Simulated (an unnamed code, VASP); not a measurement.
**Two plane-wave programs on Na2Ta2AlSi**

Contents of INCAR:

```
PREC     = Accurate       # precision mode
ENCUT    = 600            # plane-wave cutoff, eV
EDIFF    = 1E-6           # SCF threshold, eV
ISMEAR   = 0              # smearing method
SIGMA    = 0.2            # smearing width, eV
LREAL    = False          # projectors in reciprocal space
LASPH    = True           # aspherical terms in the spheres
NELM     = 60             # most SCF steps
ALGO     = Normal         # electronic algorithm
ISIF     = 3              # what is computed and relaxed
LWAVE    = False          # write WAVECAR
LCHARG   = False          # write CHGCAR
GGA      = PE             # functional
IBRION   = 2              # ionic algorithm
NSW      = 36             # ionic steps
EDIFFG   = -0.08          # ionic threshold
```

File KPOINTS:

```
regular mesh
0
Gamma
  4 4 3
```

POSCAR

```
Na2Ta2AlSi
1.0
    4.0950373500      0.0000000000      0.0000000000
    0.0000000000      4.0950373500      0.0000000000
    0.0000000000      0.0000000000      6.5612560500
Na Ta Al Si
2 2 1 1
Direct
    0.5000000000      0.0000000000      0.9946200300
    0.0000000000      0.5000000000      0.9946200300
    0.5000000000      0.5000000000      0.8287479900
    0.0000000000      0.0000000000      0.1643839900
    0.5000000000      0.5000000000      0.3203240000
    0.0000000000      0.0000000000      0.6973040100
```

Input for the unnamed code:

```yaml
crystal:
  lattice:
    - [4.09503735, 0.0, 0.0]
    - [0.0, 4.09503735, 0.0]
    - [0.0, 0.0, 6.56125605]
  atoms:
    - { symbol: Na, position: [0.5, 0.0, 0.99462003] }
    - { symbol: Na, position: [0.0, 0.5, 0.99462003] }
    - { symbol: Ta, position: [0.5, 0.5, 0.82874799] }
    - { symbol: Ta, position: [0.0, 0.0, 0.16438399] }
    - { symbol: Al, position: [0.5, 0.5, 0.320324] }
    - { symbol: Si, position: [0.0, 0.0, 0.69730401] }
basis:
  ecutwfc: 420
kpoints:
  mp_grid: { grid: [4, 4, 3] }
hamiltonian:
  xc: pbe
scf:
  occupations: { method: gaussian, width: 0.2 }
  lower_state_search: "off"
output:
  forces: true
  stress: true
  eigenvalues: true
relax:
  adjacent_minimum: "off"
  f_tol: 0.08
  max_steps: 16
  cell: { stress_tol: 0.8 }
```

Change from the starting cell: species swapped into the LaYMn2Si2 type (P4mm, No. 99).

Alike in both runs: task relaxation of cell and atoms; functional PBE; k mesh 4 × 4 × 3; occupations gaussian, width 0.2 eV; no spin polarisation.

|  | VASP | unnamed code |
| --- | --- | --- |
| version | VASP 6.6.1 | unnamed code |
| potentials or method | VASP PAW PBE potentials, release 64 (Na_pv, Ta_pv, Al, Si) | scalar-relativistic, plane waves, PAW |
| plane-wave cutoff (eV) | 600 | 420 |
| valence electrons in the cell | 43 | 51 |

```tsv
	VASP	unnamed code	unnamed code less VASP
gap on the k mesh at the Fermi level, each at its own relaxed structure (eV)	none	none	-
relaxed volume (Å³/atom)	18.51	18.45	-0.063
relaxed length of the cell vector where the two differ most in proportion (Å)	8.355	8.334	-0.0214
```

A gap of «none» marks a metal or a gap that the smearing closes. VASP's potentials hold 43 valence electrons a cell and the unnamed code's 51, so a difference there can come from the potentials and not from the codes.

The k mesh is coarse, so the values compare programs but aren't converged. Neither program's run includes spin-orbit coupling.

How long it took:

|  | unnamed code | VASP |
| --- | --- | --- |
| wall time | 72 s | not given |
| run on | 1 thread | 1 core |
| processor | Arm Neoverse V2 | Intel Xeon 6975P-C (Granite Rapids) |
| launch command | `dft run input.yaml --threads 1 --pin off --max-ram 2560MiB --backend cpu --events-out ev --progress --plain --runs-dir out` | `mpirun -np 1 vasp_std > vasp.out` |

Each run was timed once on a host shared with other jobs, which can slow it. The unnamed code's time covers its whole relaxation, of 17 steps. The unnamed code was a development build.
